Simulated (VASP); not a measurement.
# Al24H3NO36 in VASP: further runs

Al24H3NO36 is run at these levels: LDA, PBEsol; tasks: single point.

Program: VASP 6.6.1. These are calculated values, not measurements. Logs are shortened: lines on timing, memory, paths and dates and some standing lists are left out, and cuts for length are marked.

## 1. The cell of the first run

The cell holds a slab with vacuum, 64 atoms: a = 9.518 Å, b = 9.518 Å, c = 21.506 Å, α = 90.00°, β = 90.00°, γ = 120.00°.

## 2. Single point, LDA

INCAR

```
SYSTEM = Al24H3NO36
PREC = Accurate ; ENCUT = 520
EDIFF = 1E-6 ; ISMEAR = 0
SIGMA = 0.03 ; LREAL = Auto
LASPH = .True. ; NELM = 120
ALGO = Normal ; ISIF = 2
LWAVE = .False. ; LCHARG = .False.
NBANDS = 186 ; GGA_COMPAT = .False.
NELMDL = -8
```

KPOINTS

```
regular mesh
0
Gamma
  1 1 1
  0 0 0
```

POSCAR

```
Al24H3NO36
1.0
    9.5180000000      0.0000000000      0.0000000000
   -4.7590000000      8.2428300000      0.0000000000
    0.0000000000      0.0000000000     21.5063460000
Al O N H
24 36 1 3
Direct
    0.0000000000      0.0000000000      0.2169200000
    0.3363632300      0.1646241100      0.3004428300
   -0.0053369300     -0.0027897000      0.3520695500
    0.3333330000      0.1666670000      0.1162450000
    0.1666670000      0.3333330000      0.1941760000
    0.1658741400      0.3372564500      0.3161221300
    0.0000000000      0.5000000000      0.2169200000
    0.3341704500      0.6651895600      0.3056850200
   -0.0025260900      0.5006444600      0.3628814800
    0.3333330000      0.6666670000      0.1162450000
    0.1666670000      0.8333330000      0.1941760000
    0.1658130000      0.8332923100      0.3180777500
    0.5000000000      0.0000000000      0.2169200000
    0.8320745800      0.1678413500      0.3059378800
    0.5006236900      0.0006181700      0.3630880700
    0.8333330000      0.1666670000      0.1162450000
    0.6666670000      0.3333330000      0.1941760000
    0.6634850300      0.3354883500      0.3174307600
    0.5000000000      0.5000000000      0.2169200000
    0.8266214500      0.6633705600      0.3053629400
    0.5172330900      0.5191613000      0.3922817400
    0.8333330000      0.6666670000      0.1162450000
    0.6666670000      0.8333330000      0.1941760000
    0.6619231000      0.8283801800      0.3173203800
    0.1531200000      0.0000000000      0.1552100000
    0.0000000000      0.1531200000      0.1552100000
    0.3468800000      0.3468800000      0.1552100000
    0.4913801200      0.1742062500      0.3580187700
    0.3322995800      0.3286123000      0.3618122800
    0.1812732400      0.0117639300      0.3574627300
    0.0098223900      0.3343129400      0.2581509100
    0.1660035400      0.1765307300      0.2592129100
    0.3202806000      0.4847419700      0.2581801600
    0.1531200000      0.5000000000      0.1552100000
    0.0000000000      0.6531200000      0.1552100000
    0.3468800000      0.8468800000      0.1552100000
    0.4921524200      0.6694613500      0.3569931700
    0.3245914900      0.8207509900      0.3590657900
    0.1779863400      0.5049554000      0.3592404300
    0.0100523300      0.8373981800      0.2599614800
    0.1642979200      0.6765639500      0.2586103000
    0.3219919400      0.9867864000      0.2572490100
    0.6531200000      0.0000000000      0.1552100000
    0.5000000000      0.1531200000      0.1552100000
    0.8468800000      0.3468800000      0.1552100000
    0.9989164900      0.1780287800      0.3588696400
    0.8218795400      0.3199676900      0.3591704300
    0.6800777400      0.0041171300      0.3589052400
    0.5096492800      0.3320485600      0.2566476600
    0.6641746500      0.1758706300      0.2585491300
    0.8228328400      0.4887026500      0.2581218800
    0.6531200000      0.5000000000      0.1552100000
    0.5000000000      0.6531200000      0.1552100000
    0.8468800000      0.8468800000      0.1552100000
    0.9933795700      0.6764504900      0.3592493500
    0.8202263000      0.8165518800      0.3591582200
    0.6736184600      0.5045007800      0.3568241500
    0.5112641100      0.8353419700      0.2581100800
    0.6666157500      0.6799636700      0.2558568800
    0.8283429300      0.9913857700      0.2603233100
    0.4932672300      0.4877771700      0.4755784100
    0.2922352100      0.2584419400      0.3983697600
    0.4466742400      0.5443542400      0.5013765900
    0.5812730600      0.4836436300      0.5008727000
```

Potentials or basis: VASP PAW LDA potentials, release 64 (Al, O, N, H).

The run is started by

```console
$ cat potpaw_LDA.64/Al/POTCAR potpaw_LDA.64/O/POTCAR potpaw_LDA.64/N/POTCAR potpaw_LDA.64/H/POTCAR > POTCAR
$ mpirun -np 1 vasp_gam > vasp.out
```

OUTCAR:

```text
SYSTEM = Al24H3NO36
   PREC = Accurate
   ENCUT = 520
   EDIFF = 1E-6
   ISMEAR = 0
   LREAL = Auto
   LASPH = .True.
   NELM = 120
   ISIF = 2
   NELMDL = -8

 ion  position               nearest neighbor table
   1  0.000  0.000  0.217-  40 1.85  60 1.85  32 1.87  25 1.97  54 1.97  26 1.97  23 2.79   5 2.79
                            11 2.79   3 2.91   2 3.30  20 3.36
   2  0.336  0.165  0.300-  42 1.87  49 1.88  28 1.89  32 1.90  30 1.91  29 2.06  18 2.72  12 2.76
                             6 2.85  15 3.02   3 3.03  13 3.25  19 3.30   1 3.30
   3  0.995  0.997  0.352-  56 1.70  46 1.71  30 1.72  60 2.51  40 2.55  32 2.60  24 2.84  12 2.86
                             1 2.91   6 2.91  14 2.92  20 2.93   2 3.03
   4  0.333  0.167  0.116-  27 1.85  25 1.85  44 1.85   5 3.22  17 3.22  11 3.22
   5  0.167  0.333  0.194-  27 1.85  26 1.85  34 1.85  33 2.00  31 2.03  32 2.04   6 2.62  19 2.79
                             1 2.79   7 2.79   4 3.22  16 3.22  10 3.22
   6  0.166  0.337  0.316-  39 1.80  46 1.81  29 1.90  33 1.90  31 1.93  32 1.96   5 2.62   8 2.71
                            14 2.76   2 2.85   3 2.91   9 2.91  21 3.33
   7  0.000  0.500  0.217-  31 1.85  41 1.86  51 1.86  34 1.97  45 1.97  35 1.97  17 2.79  11 2.79
                             5 2.79   9 3.14  14 3.34   8 3.35
   8  0.334  0.665  0.306-  37 1.85  39 1.90  38 1.91  58 1.94  33 1.95  41 1.96   6 2.71  24 2.71
                            12 2.79  15 3.03   9 3.04  21 3.30  19 3.33   7 3.35  13 3.36
   9  0.997  0.501  0.363-  55 1.69  47 1.70  39 1.70  12 2.91   6 2.91  18 2.92  14 3.00  20 3.02
                             8 3.04   7 3.14
  10  0.333  0.667  0.116-  36 1.85  34 1.85  53 1.85  11 3.22  23 3.22   5 3.22
  11  0.167  0.833  0.194-  36 1.85  35 1.85  25 1.85  42 2.00  41 2.03  40 2.07  12 2.66  13 2.79
                             7 2.79   1 2.79  10 3.22  22 3.22   4 3.22
  12  0.166  0.833  0.318-  38 1.80  55 1.80  30 1.84  40 1.95  41 1.96  42 1.97  11 2.66   2 2.76
                             8 2.79  20 2.81   3 2.86   9 2.91  15 2.92
  13  0.500  0.000  0.217-  58 1.85  42 1.85  50 1.85  43 1.97  36 1.97  44 1.97  11 2.79  17 2.79
                            23 2.79  15 3.14   2 3.25  14 3.34   8 3.36
  14  0.832  0.168  0.306-  47 1.89  48 1.89  46 1.92  50 1.93  60 1.93  31 1.94   6 2.76  18 2.78
                            24 2.81   3 2.92  15 3.00   9 3.00  13 3.34   7 3.34
  15  0.501  0.001  0.363-  48 1.69  38 1.70  28 1.70  24 2.92  12 2.92  18 2.93  14 3.00   2 3.02
                             8 3.03  13 3.14
  16  0.833  0.167  0.116-  45 1.85  43 1.85  26 1.85  17 3.22   5 3.22  23 3.22
  17  0.667  0.333  0.194-  45 1.85  44 1.85  52 1.85  49 2.01  51 2.02  50 2.03  18 2.65   7 2.79
                            13 2.79  19 2.79  16 3.22   4 3.22  22 3.22
  18  0.663  0.335  0.317-  57 1.78  28 1.81  47 1.82  49 1.95  51 1.96  50 1.98  17 2.65  20 2.72
[... 38 lines left out ...]
  51  0.823  0.489  0.258-   7 1.86  20 1.93  18 1.96  17 2.02
  52  0.653  0.500  0.155-  22 1.85  17 1.85  19 1.97
  53  0.500  0.653  0.155-  10 1.85  23 1.85  19 1.97
  54  0.847  0.847  0.155-  22 1.85  23 1.85   1 1.97
  55  0.993  0.676  0.359-   9 1.69  12 1.80  20 1.92
  56  0.820  0.817  0.359-   3 1.70  24 1.81  20 1.89
[... 263 lines left out ...]
   IMIX   =      4    mixing-type and parameters
     AMIX     =   0.40;   BMIX     =  1.00
     AMIX_MAG =   1.60;   BMIX_MAG =  1.00
  volume/ion in A,a.u.               =      26.36       177.91
  Fermi-wavevector in a.u.,A,eV,Ry     =   0.916451  1.731841 11.427290  0.839882
  Thomas-Fermi vector in A             =   2.041308
   LORBIT       =      0    0 simple, 1 ext, 2 COOP (PROOUT), +10 PAW based schemes
   GGA     = CA    functional components
   LHFCALC =     F    Hartree Fock is set to
   AEXX    =    0.0000 exact exchange contribution
   IVDW    =     0    specifies the selected vdW correction
   LEPSILON=     F    determine dielectric tensor
   LRPA    =     F    only Hartree local field effects (RPA)
 non-spin polarized calculation
 Gauss-broadening in eV      SIGMA  =   0.03
  energy-cutoff  :      520.00
  volume of cell :     1687.29
 maximum number of plane-waves:     22759
 NGX is ok and might be reduce to    70
   NGX = 35   NGY = 35   NGZ = 79

 number of electron     295.9999985 magnetization

 Free energy of the ion-electron system (eV)
  ---------------------------------------------------
  ext. energy  EPLUGINS =         0.00000000
  ---------------------------------------------------
  free energy    TOTEN  =      -490.32306712 eV

  energy without entropy =     -490.32252671  energy(sigma->0) =     -490.32279692

 E-fermi :  -0.9779     XC(G=0):  -4.6906

 val. band max:       -1.0389457902   @ k =   0.0000   0.0000   0.0000
 cond. band min:      -0.9169022163   @ k =   0.0000   0.0000   0.0000
 fundamental gap:      0.1220435738
 Fermi energy:        -0.9779240033

 k-point     1 :       0.0000    0.0000    0.0000
  band No.  band energies     occupation
      1     -21.2321      2.00000
      2     -20.5012      2.00000
      3     -19.7748      2.00000
      4     -19.7312      2.00000
      5     -19.6680      2.00000
      6     -19.4674      2.00000
[... 152 lines left out ...]
    159       3.8860      0.00000
    160       4.2711      0.00000
 [bands above 160 left out]

------------------------ aborting loop because EDIFF is reached ----------------------------------------

  FORCE on cell =-STRESS in cart. coord.  units (eV):
  Direction    XX          YY          ZZ          XY          YZ          ZX
  --------------------------------------------------------------------------------------
  -------------------------------------------------------------------------------------
  Total       -3.7857153     -2.3332421    -58.3791549      0.3099657     -0.1577501     -0.0383109
  in kB       -3.5947596     -2.2155508    -55.4344463      0.2943307     -0.1497930     -0.0363785
  external PRESSURE =     -20.4149189 kB  Pullay stress =       0.0000000 kB

 VOLUME and BASIS-vectors are now :
 -----------------------------------------------------------------------------
  energy-cutoff  :      520.00
  volume of cell :     1687.29
      direct lattice vectors                 reciprocal lattice vectors
     9.518000000  0.000000000  0.000000000     0.105064089  0.060658779  0.000000000
    -4.759000000  8.242830000  0.000000000     0.000000000  0.121317557  0.000000000
     0.000000000  0.000000000 21.506346000     0.000000000  0.000000000  0.046497903

 POSITION                                       TOTAL-FORCE (eV/Angst)
 -----------------------------------------------------------------------------------
      0.00000      0.00000      4.66516        -0.055968      0.005720     -2.830012
      2.41806      1.35697      6.46143        -0.001992      0.037043      0.074261
      4.72148      8.21983      7.57173        -0.010351      0.001855      0.016924
      2.37950      1.37381      2.50001         0.052885      0.037997      6.907083
      0.00000      2.74761      4.17602        -0.056301      0.181303     -0.725984
     -0.02621      2.77995      6.79863         0.051680      0.033442      0.046130
[... 56 lines left out ...]
      1.66086      4.48702     10.78278        -0.148817      0.046834      0.041170
      3.23090      3.98659     10.77194         0.166830     -0.050658      0.044885
 -----------------------------------------------------------------------------------
    total drift:                               -0.014063      0.012915      0.053865

  FREE ENERGIE OF THE ION-ELECTRON SYSTEM (eV)
  ---------------------------------------------------
  free  energy   TOTEN  =      -490.3230671228 eV

  energy  without entropy=     -490.3225267082  energy(sigma->0) =     -490.32279692
```

Run time: 12 min. Hardware: 1 thread of Oxide Virtual Turin-like, shared host; peak memory 1.1 GiB.

Results:

```yaml
Free_energy: -490.3231 eV
Largest_force: 6.953 eV/Å
```

Forces in eV/Å, atoms in the order of the input:
```
Al  -0.056  0.006 -2.830
Al  -0.002  0.037  0.074
Al  -0.010  0.002  0.017
Al   0.053  0.038  6.907
Al  -0.056  0.181 -0.726
Al   0.052  0.033  0.046
Al  -0.075  0.051 -2.304
Al   0.015 -0.011  0.107
Al   0.004  0.001 -0.050
Al   0.015 -0.006  6.953
Al   0.123 -0.089 -0.580
Al   0.007 -0.011  0.041
Al   0.119 -0.048 -2.434
Al  -0.003  0.000  0.095
Al   0.001 -0.006 -0.058
Al  -0.013  0.031  6.938
Al  -0.018 -0.005 -0.523
Al  -0.007  0.004  0.041
Al  -0.044  0.139 -1.795
Al  -0.011 -0.008  0.096
Al  -0.032 -0.083 -0.038
Al  -0.063 -0.027  6.935
Al   0.039 -0.246 -0.540
Al  -0.002 -0.005  0.047
O    1.828  0.484 -0.886
O   -1.322  1.369 -0.888
O   -0.549 -1.978 -1.038
O    0.033 -0.030 -0.384
O   -0.006  0.293 -0.581
O   -0.048  0.013 -0.405
O    0.110  0.035  0.048
O   -0.084  0.041  0.034
O   -0.054 -0.113  0.009
O    1.858  0.502 -1.010
O   -1.385  1.462 -0.924
O   -0.513 -1.915 -1.044
O    0.039 -0.005 -0.256
O   -0.005  0.052 -0.406
O   -0.064 -0.020 -0.404
O    0.084  0.053  0.063
O   -0.081  0.075  0.040
O   -0.035 -0.089  0.037
O    1.973  0.499 -0.920
O   -1.399  1.326 -1.075
O   -0.498 -1.916 -1.021
O    0.048 -0.037 -0.432
O    0.013  0.052 -0.412
O   -0.044 -0.017 -0.412
O    0.127  0.008  0.008
O   -0.085  0.072  0.045
O   -0.024 -0.110  0.037
O    1.938  0.520 -1.102
O   -1.491  1.367 -1.114
O   -0.454 -1.771 -1.004
O    0.046 -0.030 -0.410
O   -0.001  0.038 -0.436
O   -0.032  0.009 -0.248
O    0.109  0.036  0.039
O   -0.081  0.098  0.017
O    0.007 -0.094  0.064
N   -0.014  0.035 -0.486
H    0.005 -0.290  0.353
H   -0.149  0.047  0.041
H    0.167 -0.051  0.045
```

Levels at points of the mesh, in eV from the Fermi level:
```
           k point  band 144  band 145  band 146  band 147  band 148  band 149  band 150  band 151  band 152  band 153
(0.00, 0.00, 0.00)     -0.79     -0.77     -0.44     -0.44     -0.06      0.06      0.47      0.48      0.50      3.71
```

Caveat: the k points lie up to 0.76 Å⁻¹ apart; there is no dipole correction, which matters where the two faces differ.

## 3. Single point, PBEsol

INCAR

```
SYSTEM = Al24H3NO36
  ALGO = Normal
  EDIFF = 1E-6
  ENCUT = 520
  GGA = PS
  GGA_COMPAT = .FALSE.
  ISIF = 2
  ISMEAR = 0
  LASPH = .TRUE.
  LCHARG = .FALSE.
  LREAL = Auto
  LWAVE = .FALSE.
  NBANDS = 186
  NELM = 120
  NELMDL = -8
  PREC = Accurate
  SIGMA = 0.03
```

KPOINTS

```
k-points
0
G
  1 1 1
  0 0 0
```

POSCAR

```
Al24H3NO36
1.0
    9.5180000000      0.0000000000      0.0000000000
   -4.7590000000      8.2428300000      0.0000000000
    0.0000000000      0.0000000000     21.5063460000
Al O N H
24 36 1 3
Direct
    0.0000000000      0.0000000000      0.2169200000
    0.3352206300      0.1667712400      0.3030033600
   -0.0018079500     -0.0008778700      0.3577004400
    0.3333330000      0.1666670000      0.1162450000
    0.1666670000      0.3333330000      0.1941760000
    0.1668738600      0.3356110900      0.3160393000
    0.0000000000      0.5000000000      0.2169200000
    0.3346219900      0.6651262200      0.3054248800
   -0.0007454900      0.5003317500      0.3609075300
    0.3333330000      0.6666670000      0.1162450000
    0.1666670000      0.8333330000      0.1941760000
    0.1664027200      0.8331502800      0.3176118500
    0.5000000000      0.0000000000      0.2169200000
    0.8326393300      0.1670547100      0.3056455000
    0.5006565500      0.0005090100      0.3606990200
    0.8333330000      0.1666670000      0.1162450000
    0.6666670000      0.3333330000      0.1941760000
    0.6645927600      0.3351806600      0.3172122000
    0.5000000000      0.5000000000      0.2169200000
    0.8297594900      0.6652591400      0.3047766100
    0.5105083900      0.5112510300      0.3843580700
    0.8333330000      0.6666670000      0.1162450000
    0.6666670000      0.8333330000      0.1941760000
    0.6647882300      0.8306942300      0.3169654900
    0.1531200000      0.0000000000      0.1552100000
    0.0000000000      0.1531200000      0.1552100000
    0.3468800000      0.3468800000      0.1552100000
    0.4937052500      0.1756189600      0.3589461400
    0.3288826200      0.3240920900      0.3579955900
    0.1811614000      0.0078452600      0.3581231500
    0.0100416300      0.3347882300      0.2584135400
    0.1653805700      0.1763458600      0.2584569100
    0.3207953500      0.4866796900      0.2574370800
    0.1531200000      0.5000000000      0.1552100000
    0.0000000000      0.6531200000      0.1552100000
    0.3468800000      0.8468800000      0.1552100000
    0.4948654900      0.6731101900      0.3579958200
    0.3249172500      0.8198120300      0.3588153500
    0.1799652500      0.5044636500      0.3593893700
    0.0110312400      0.8359229200      0.2587900600
    0.1646396500      0.6758362500      0.2585999500
    0.3234454500      0.9881003600      0.2580161700
    0.6531200000      0.0000000000      0.1552100000
    0.5000000000      0.1531200000      0.1552100000
    0.8468800000      0.3468800000      0.1552100000
    0.9976591400      0.1774554100      0.3588930500
    0.8230561000      0.3200703100      0.3588704000
    0.6806852300      0.0043792900      0.3588722400
    0.5109314300      0.3327015900      0.2568777400
    0.6642403100      0.1753416700      0.2587047300
    0.8234874400      0.4887422800      0.2581071100
    0.6531200000      0.5000000000      0.1552100000
    0.5000000000      0.6531200000      0.1552100000
    0.8468800000      0.8468800000      0.1552100000
    0.9941910400      0.6758200500      0.3588339600
    0.8227666800      0.8183141000      0.3590978200
    0.6776116700      0.5059374600      0.3574153500
    0.5110886400      0.8352577500      0.2583083700
    0.6667203000      0.6794907800      0.2564119500
    0.8259555600      0.9904153900      0.2591071900
    0.4240351300      0.4119309300      0.4620980400
    0.3286022600      0.3127536200      0.4127017200
    0.3678267300      0.4538973900      0.4905754600
    0.4817611200      0.3669894600      0.4882029100
```

Potentials or basis: VASP PAW PBE potentials, release 64 (Al, O, N, H).

The run is started by

```console
$ cat potpaw_PBE.64/Al/POTCAR potpaw_PBE.64/O/POTCAR potpaw_PBE.64/N/POTCAR potpaw_PBE.64/H/POTCAR > POTCAR
$ mpirun -np 1 vasp_gam > vasp.out
```

Wall time 18 min (1 thread of Oxide Virtual Turin-like, shared host); peak memory 1.5 GiB.

Results (log left out):

```yaml
Free_energy: -464.7620 eV
Largest_force: 6.719 eV/Å
```

Forces in eV/Å, atoms in the order of the input:
```
Al  -0.034 -0.020 -2.529
Al  -0.011  0.018  0.059
Al  -0.004  0.004 -0.041
Al   0.029  0.033  6.701
Al   0.015  0.129 -0.662
Al   0.028  0.000  0.022
Al  -0.025  0.044 -2.376
Al   0.000  0.002  0.050
Al   0.003 -0.001 -0.048
Al   0.016 -0.024  6.719
Al   0.025 -0.044 -0.528
Al   0.005  0.003  0.016
Al   0.047 -0.015 -2.424
Al   0.004  0.006  0.054
Al  -0.005 -0.010 -0.048
Al  -0.002  0.007  6.716
Al  -0.080 -0.019 -0.501
Al   0.004 -0.004  0.010
Al  -0.012  0.057 -1.802
Al   0.000  0.005  0.051
Al  -0.026 -0.061  0.042
Al  -0.046 -0.004  6.707
Al   0.076 -0.126 -0.518
Al   0.004  0.006  0.013
O    1.844  0.495 -1.135
O   -1.354  1.360 -1.138
O   -0.500 -1.924 -1.252
O   -0.043  0.041 -0.118
O   -0.007 -0.021 -0.151
O    0.058  0.016 -0.125
O    0.053  0.005  0.018
O   -0.042  0.037  0.007
O   -0.033 -0.052  0.004
O    1.803  0.509 -1.218
O   -1.351  1.385 -1.143
O   -0.504 -1.866 -1.176
O   -0.034  0.028 -0.101
O   -0.019 -0.056 -0.125
O    0.053  0.010 -0.122
O    0.052  0.004  0.024
O   -0.033  0.044  0.022
O   -0.024 -0.053  0.016
O    1.886  0.510 -1.142
O   -1.356  1.294 -1.246
O   -0.486 -1.886 -1.177
O   -0.040  0.042 -0.127
O   -0.025 -0.061 -0.127
O    0.067  0.008 -0.128
O    0.068  0.000  0.002
O   -0.034  0.046  0.022
O   -0.020 -0.052  0.016
O    1.900  0.527 -1.272
O   -1.449  1.362 -1.279
O   -0.440 -1.786 -1.233
O   -0.048  0.052 -0.125
O   -0.021 -0.062 -0.122
O    0.038  0.016 -0.098
O    0.056  0.008  0.017
O   -0.029  0.056  0.007
O   -0.022 -0.054  0.025
N    0.002 -0.004 -0.243
H    0.028  0.021  0.148
H   -0.102  0.054  0.060
H    0.098 -0.041  0.048
```

Levels at points of the mesh, in eV from the Fermi level:
| k point | band 146 | band 147 | band 148 | band 149 | band 150 | band 151 |
| --- | --- | --- | --- | --- | --- | --- |
| (0.00, 0.00, 0.00) | -0.54 | -0.19 | -0.19 | 0.28 | 0.70 | 0.71 |

Caveat: the k points lie up to 0.76 Å⁻¹ apart; there is no dipole correction, which matters where the two faces differ; the PAW data sets were made with another functional, which shifts forces and pressure a little.
